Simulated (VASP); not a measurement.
# MnSnF6 (R-3) in VASP: a series of runs, part 2 of 2

VASP 6.6.1.

**4. Single point, LDA+U, collinear spin, ferromagnetic start**

File INCAR:

```
SYSTEM = MnSnF6
PREC = Accurate
ENCUT = 520
EDIFF = 1E-6
ISMEAR = 0
SIGMA = 0.05
LREAL = .FALSE.
LASPH = .TRUE.
NELM = 150
ALGO = Normal
ISIF = 2
LWAVE = .FALSE.
LCHARG = .FALSE.
ISPIN = 2
MAGMOM = 4.97 0 0.01 0.01 0.01 0.01 0.01 0.01
LORBIT = 11
LMAXMIX = 4
LDAU = .TRUE.
LDAUTYPE = 2
LDAUL = 2 -1 -1
LDAUU = 2 0 0
LDAUJ = 0 0 0
LDAUPRINT = 1
NBANDS = 48
```

File KPOINTS:

```
Automatic mesh
0
G
  4 4 4
  0 0 0
```

File POSCAR:

```
MnSnF6
1.0
    2.7049981200      1.5617313900      4.7119995300
   -2.7049981200      1.5617313900      4.7119995300
    0.0000000000     -3.1234627800      4.7119995300
Mn Sn F
1 1 6
Direct
    0.5000000000      0.5000000000      0.5000000000
    0.0000000000      0.0000000000      0.0000000000
    0.4210000000      0.8090000000      0.0190000000
    0.0190000000      0.4210000000      0.8090000000
    0.8090000000      0.0190000000      0.4210000000
    0.5790000000      0.1910000000      0.9810000000
    0.9810000000      0.5790000000      0.1910000000
    0.1910000000      0.9810000000      0.5790000000
```

Potentials or basis: VASP PAW LDA potentials, release 64 (Mn_pv, Sn_d, F).

Started as:

```console
> cat potpaw_LDA.64/Mn_pv/POTCAR potpaw_LDA.64/Sn_d/POTCAR potpaw_LDA.64/F/POTCAR > POTCAR
> mpirun -np 1 vasp_std > vasp.out
```

OUTCAR:

```text
SYSTEM = MnSnF6
   PREC = Accurate
   ENCUT = 520
   EDIFF = 1E-6
   ISMEAR = 0
   LREAL = .FALSE.
   LASPH = .TRUE.
   NELM = 150
   ISIF = 2
   ISPIN = 2
   LORBIT = 11

 ion  position               nearest neighbor table
   1  0.500  0.500  0.500-   3 2.44   6 2.44   4 2.44   7 2.44   5 2.44   8 2.44
   2  0.000  0.000  0.000-   5 2.05   8 2.05   7 2.05   4 2.05   3 2.05   6 2.05
   3  0.421  0.809  0.019-   2 2.05   1 2.44
   4  0.019  0.421  0.809-   2 2.05   1 2.44
   5  0.809  0.019  0.421-   2 2.05   1 2.44
   6  0.579  0.191  0.981-   2 2.05   1 2.44
   7  0.981  0.579  0.191-   2 2.05   1 2.44
   8  0.191  0.981  0.579-   2 2.05   1 2.44

  LATTYP: Found a trigonal (rhomboedric) cell.
 ALAT       =     5.6532255690
 COS(alpha) =     0.5420993060

  Lattice vectors:

 A1 = (   2.7049981200,   1.5617313900,   4.7119995300)
 A2 = (  -2.7049981200,   1.5617313900,   4.7119995300)
 A3 = (   0.0000000000,  -3.1234627800,   4.7119995300)

Analysis of symmetry for initial positions (statically):
=====================================================================
 Subroutine PRICEL returns:
 Original cell was already a primitive cell.

 Routine SETGRP: Setting up the symmetry group for a
 trigonal (rhombohedral) supercell.

 Subroutine GETGRP returns: Found  6 space group operations
 (whereof  6 operations were pure point group operations)
 out of a pool of 12 trial point group operations.

The static configuration has the point symmetry S_6 .

Analysis of symmetry for dynamics (positions and initial velocities):
=====================================================================
 Subroutine PRICEL returns:
 Original cell was already a primitive cell.

 Routine SETGRP: Setting up the symmetry group for a
 trigonal (rhombohedral) supercell.

 Subroutine GETGRP returns: Found  6 space group operations
 (whereof  6 operations were pure point group operations)
 out of a pool of 12 trial point group operations.

The dynamic configuration has the point symmetry S_6 .
[... 893 lines left out ...]
 Fermi energy:        -0.9175269293

 spin component 2

 k-point     1 :       0.0000    0.0000    0.0000
  band No.  band energies     occupation
      1     -44.7042      1.00000
      2     -44.6234      1.00000
      3     -44.6234      1.00000
      4     -21.9935      1.00000
      5     -21.9935      1.00000
      6     -21.6760      1.00000
[... 675 lines left out ...]
     45      10.3856      0.00000
     46      12.9741      0.00000
 [bands above 46 left out]

------------------------ aborting loop because EDIFF is reached ----------------------------------------

  FORCE on cell =-STRESS in cart. coord.  units (eV):
  Direction    XX          YY          ZZ          XY          YZ          ZX
  --------------------------------------------------------------------------------------
  -------------------------------------------------------------------------------------
  Total      -12.5148101    -12.5148100     -8.3029336      0.0000000      0.0000000      0.0000000
  in kB     -167.8823537   -167.8823531   -111.3813179      0.0000002      0.0000000      0.0000000
  external PRESSURE =    -149.0486749 kB  Pullay stress =       0.0000000 kB

 VOLUME and BASIS-vectors are now :
 -----------------------------------------------------------------------------
  energy-cutoff  :      520.00
  volume of cell :      119.43
      direct lattice vectors                 reciprocal lattice vectors
     2.704998120  1.561731390  4.711999530     0.184843012  0.106719163  0.070741377
    -2.704998120  1.561731390  4.711999530    -0.184843012  0.106719163  0.070741377
     0.000000000 -3.123462780  4.711999530     0.000000000 -0.213438326  0.070741377

 POSITION                                       TOTAL-FORCE (eV/Angst)
 -----------------------------------------------------------------------------------
      0.00000      0.00000      7.06800         0.000000      0.000000     -0.000000
      0.00000      0.00000      0.00000         0.000000      0.000000     -0.000000
     -1.04954      1.86158      5.88529        -0.483438     -1.242063     -0.339499
     -1.08741     -1.83972      5.88529         1.317377      0.202362     -0.339499
      2.13695     -0.02186      5.88529        -0.833939      1.039701     -0.339499
      1.04954     -1.86158      8.25071         0.483438      1.242063      0.339499
      1.08741      1.83972      8.25071        -1.317377     -0.202362      0.339499
     -2.13695      0.02186      8.25071         0.833939     -1.039701      0.339499
 -----------------------------------------------------------------------------------
    total drift:                                0.000000     -0.000000      0.000000

  FREE ENERGIE OF THE ION-ELECTRON SYSTEM (eV)
  ---------------------------------------------------
  free  energy   TOTEN  =       -44.2774948707 eV

  energy  without entropy=      -44.2774948707  energy(sigma->0) =      -44.27749487

 total charge

# of ion       s       p       d       tot
------------------------------------------
    1        0.109   6.052   4.823  10.985
    2        0.853   0.933  10.315  12.102
    3        1.733   4.285   0.000   6.018
    4        1.733   4.285   0.000   6.018
    5        1.733   4.285   0.000   6.018
    6        1.733   4.285   0.000   6.018
    7        1.733   4.285   0.000   6.018
    8        1.733   4.285   0.000   6.018
--------------------------------------------------
tot         11.362  32.696  15.139  59.196

 magnetization (x)

# of ion       s       p       d       tot
------------------------------------------
    1        0.018   0.008   4.637   4.664
    2        0.002   0.002   0.001   0.004
    3        0.001   0.010   0.000   0.011
    4        0.001   0.010   0.000   0.011
    5        0.001   0.010   0.000   0.011
    6        0.001   0.010   0.000   0.011
    7        0.001   0.010   0.000   0.011
    8        0.001   0.010   0.000   0.011
--------------------------------------------------
tot          0.026   0.072   4.638   4.736
```

OSZICAR:

```text
N       E                     dE             d eps       ncg     rms          rms(c)
DAV:   1     0.892776990750E+03    0.89278E+03   -0.35131E+04  2936   0.176E+03
DAV:   2     0.793594693859E+02   -0.81342E+03   -0.74962E+03  2904   0.563E+02
DAV:   3    -0.446219564907E+02   -0.12398E+03   -0.12195E+03  3016   0.193E+02
DAV:   4    -0.498645391327E+02   -0.52426E+01   -0.52197E+01  3072   0.441E+01
DAV:   5    -0.499877733093E+02   -0.12323E+00   -0.12322E+00  2992   0.708E+00    0.165E+01
DAV:   6    -0.446525430250E+02    0.53352E+01   -0.41837E+01  3592   0.386E+01    0.183E+01
DAV:   7    -0.444964991787E+02    0.15604E+00   -0.22878E+00  2896   0.138E+01    0.838E+00
DAV:   8    -0.443664713633E+02    0.13003E+00   -0.40153E-01  3368   0.506E+00    0.388E+00
DAV:   9    -0.442790299513E+02    0.87441E-01   -0.16511E-01  3264   0.435E+00    0.667E-01
DAV:  10    -0.442774364451E+02    0.15935E-02   -0.30852E-02  3104   0.171E+00    0.374E-01
DAV:  11    -0.442773226922E+02    0.11375E-03   -0.28747E-03  3408   0.523E-01    0.134E-01
DAV:  12    -0.442774430114E+02   -0.12032E-03   -0.72924E-04  2976   0.183E-01    0.817E-02
DAV:  13    -0.442774862598E+02   -0.43248E-04   -0.60357E-05  3776   0.854E-02    0.346E-02
DAV:  14    -0.442774929479E+02   -0.66881E-05   -0.26858E-05  3560   0.496E-02    0.130E-02
DAV:  15    -0.442774944261E+02   -0.14782E-05   -0.14889E-06  2280   0.144E-02    0.550E-03
DAV:  16    -0.442774948707E+02   -0.44463E-06   -0.58674E-07  1912   0.741E-03
   1 F= -.44277495E+02 E0= -.44277495E+02  d E =-.158284E-21  mag=     5.0000
```

Wall time 2 min (1 thread of Intel Xeon 6975P-C (Granite Rapids), shared host); peak memory 0.3 GiB.

What came out:

```yaml
Free_energy: -44.2775 eV
Pressure: -14.9 GPa
Largest_force: 1.375 eV/Å
Band_gap_on_the_k_mesh: 2.82 eV, indirect (least direct gap 2.88 eV)
Net_moment: 5.00 μB per cell
Site_moments: Mn +4.66; Sn +0.00; F +0.01 μB
Valence_electrons_inside_the_program's_atomic_spheres: Mn 10.98; Sn 12.10; F 6.02
```

Forces on the atoms (eV/Å):
```
Mn   0.000  0.000  0.000
Sn   0.000  0.000  0.000
F   -0.483 -1.242 -0.339
F    1.317  0.202 -0.339
F   -0.834  1.040 -0.339
F    0.483  1.242  0.339
F   -1.317 -0.202  0.339
F    0.834 -1.040  0.339
```

Levels at points of the mesh, in eV from the valence-band top:
Spin up:
```csv
k point,band 33,band 34,band 35,band 36,band 37,band 38,band 39,band 40,band 41,band 42
"(0.00, 0.00, 0.00)",-0.57,-0.57,-0.41,-0.06,-0.06,2.82,6.62,8.32,10.16,10.16
"(0.50, 0.00, 0.00)",-0.79,-0.42,-0.41,-0.22,-0.12,4.66,5.40,9.08,9.74,9.99
"(0.50, 0.50, 0.00)",-0.70,-0.66,-0.36,-0.12,0.00,4.85,6.06,7.82,8.92,8.95
"(0.50, 0.50, 0.50)",-0.80,-0.47,-0.47,-0.12,-0.12,4.58,5.10,8.61,9.98,10.12
```
Spin down:
| k point | band 29 | band 30 | band 31 | band 32 | band 33 | band 34 | band 35 | band 36 |
| --- | --- | --- | --- | --- | --- | --- | --- | --- |
| (0.00, 0.00, 0.00) | -0.66 | -0.54 | -0.54 | -0.39 | 3.21 | 4.51 | 4.59 | 4.59 |
| (0.50, 0.00, 0.00) | -0.79 | -0.78 | -0.49 | -0.39 | 4.47 | 4.49 | 4.56 | 4.71 |
| (0.50, 0.50, 0.00) | -0.95 | -0.67 | -0.61 | -0.42 | 4.37 | 4.46 | 4.50 | 4.59 |
| (0.50, 0.50, 0.50) | -0.85 | -0.85 | -0.44 | -0.44 | 4.47 | 4.56 | 4.56 | 4.64 |

Eigenvalues of the final occupation matrices:
```tsv
site	spin	trace	eigenvalues
site 1 d	1	4.74	0.94 0.94 0.94 0.96 0.96
site 1 d	2	0.09	0.01 0.01 0.01 0.04 0.04
```

Caveat: spin-orbit coupling is left out, which moves the levels of the heavy elements; a cell with one magnetic atom can't hold antiferromagnetic order, which such compounds often take; forces of over 1 eV/Å act on the atoms, so gaps and moduli don't describe the material at rest. A k mesh can miss the band edges.

**5. Single point, LDA+U, collinear spin, ferromagnetic start**

File INCAR:

```
PREC = Accurate ; ENCUT = 520
EDIFF = 1E-7 ; ISMEAR = 0
SIGMA = 0.05 ; LREAL = False
LASPH = True ; NELM = 150
ALGO = Normal ; ISIF = 2
LWAVE = False ; LCHARG = False
ISPIN = 2 ; MAGMOM = 4.97 0 0.01 0.01 0.01 0.01 0.01 0.01
LORBIT = 11 ; LMAXMIX = 4
LDAU = True ; LDAUTYPE = 2
LDAUL = 2 -1 -1 ; LDAUU = 2 0 0
LDAUJ = 0 0 0 ; LDAUPRINT = 1
GGA = CA ; NBANDS = 48
```

File KPOINTS:

```
regular mesh
0
Gamma
  4 4 4
```

POSCAR is that of step 4.

Started as:

```console
> cat potpaw_LDA.64/Mn_pv/POTCAR potpaw_LDA.64/Sn_d/POTCAR potpaw_LDA.64/F/POTCAR > POTCAR
> mpirun -np 1 vasp_std > vasp.out
```

Run time: 2.1 min. Hardware: 1 thread of Intel Xeon 6975P-C (Granite Rapids), shared host; peak memory 0.3 GiB.

It converged, with:

```
Free energy                                           : -44.2775 eV
Pressure                                              : -14.9 GPa
Largest force                                         : 1.376 eV/Å
Band gap on the k mesh                                : 2.82 eV, indirect (least direct gap 2.88 eV)
Net moment                                            : 5.00 μB per cell
Site moments                                          : Mn +4.66; Sn +0.00; F +0.01 μB
Valence electrons inside the program's atomic spheres : Mn 10.98; Sn 12.10; F 6.02
```

Forces in eV/Å, atoms in the order of the input:
```
Mn   0.000  0.000  0.000
Sn   0.000  0.000  0.000
F   -0.484 -1.242 -0.340
F    1.318  0.202 -0.340
F   -0.834  1.040 -0.340
F    0.484  1.242  0.340
F   -1.318 -0.202  0.340
F    0.834 -1.040  0.340
```

Stress tensor (GPa, compression positive):
```
-16.78   0.00   0.00
  0.00 -16.78   0.00
  0.00   0.00 -11.13
```

Levels at points of the mesh, in eV from the valence-band top:
Spin up:
```csv
k point,band 35,band 36,band 37,band 38,band 39,band 40
"(0.00, 0.00, 0.00)",-0.41,-0.06,-0.06,2.82,6.62,8.32
"(0.50, 0.00, 0.00)",-0.41,-0.22,-0.12,4.66,5.40,9.08
"(0.50, 0.50, 0.00)",-0.36,-0.12,0.00,4.85,6.06,7.82
"(0.50, 0.50, 0.50)",-0.47,-0.12,-0.12,4.58,5.10,8.61
```
Spin down:
```tsv
k point	band 28	band 29	band 30	band 31	band 32	band 33	band 34	band 35	band 36	band 37
(0.00, 0.00, 0.00)	-0.66	-0.66	-0.54	-0.54	-0.39	3.21	4.51	4.59	4.59	4.94
(0.50, 0.00, 0.00)	-0.96	-0.79	-0.78	-0.49	-0.39	4.47	4.49	4.56	4.71	4.85
(0.50, 0.50, 0.00)	-0.98	-0.95	-0.67	-0.61	-0.42	4.37	4.46	4.50	4.59	4.95
(0.50, 0.50, 0.50)	-0.94	-0.85	-0.85	-0.44	-0.44	4.47	4.56	4.56	4.64	4.91
```

Eigenvalues of the final occupation matrices:
| site | spin | trace | eigenvalues |
| --- | --- | --- | --- |
| site 1 d | 1 | 4.74 | 0.94 0.94 0.94 0.96 0.96 |
| site 1 d | 2 | 0.09 | 0.01 0.01 0.01 0.04 0.04 |

Caveat: spin-orbit coupling is left out, which moves the levels of the heavy elements; a cell with one magnetic atom can't hold antiferromagnetic order, which such compounds often take; forces of over 1 eV/Å act on the atoms, so gaps and moduli don't describe the material at rest. The state reached can hang on the start; a lower one may exist.
